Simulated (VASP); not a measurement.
Wanted: the native input for a VASP 6.6.1 run.

| Quantity | Value |
| --- | --- |
| Task | single point |
| Functional | PBE |
| Potentials or basis | VASP PAW PBE potentials, release 64 (Na_pv, F) |
| Cutoff | 600 eV |
| k mesh | 8 × 8 × 8 |
| Occupations | gaussian, width 0.02 eV |
| Spin | no spin polarisation |
| Dipole correction | no |
| Further INCAR settings | ALGO = Normal; EDIFF = 1e-06; NBANDS = 14 |

The structure of NaF lies in POSCAR:

```
NaF
1.0
    0.0000000000      2.3505480302      2.3505480302
    2.3505480302      0.0000000000      2.3505480302
    2.3505480302      2.3505480302      0.0000000000
Na F
1 1
Direct
    0.0000000000      0.0000000000      0.0000000000
    0.5000000000      0.5000000000      0.5000000000
```

One way to write it, as run:

INCAR

```
PREC = Accurate
ENCUT = 600
EDIFF = 1E-6
ISMEAR = 0
SIGMA = 0.02
LREAL = False
LASPH = True
NELM = 120
ALGO = Normal
ISIF = 2
LWAVE = False
LCHARG = False
GGA = PE
NBANDS = 14
GGA_COMPAT = False
```

KPOINTS

```
Automatic mesh
0
Gamma
  8 8 8
```

Potentials or basis: VASP PAW PBE potentials, release 64 (Na_pv, F).

The run is started by

```sh
$ cat potpaw_PBE.64/Na_pv/POTCAR potpaw_PBE.64/F/POTCAR > POTCAR
$ mpirun -np 1 vasp_std > vasp.out
```

It gave:

```yaml
Pressure: -0.3 GPa
Band_gap_on_the_k_mesh: 6.07 eV
```

It took 8.7 s on 1 thread of Intel(R) Xeon(R) Processor (Emerald Rapids), with other jobs on the host, peak memory 0.15 GiB.
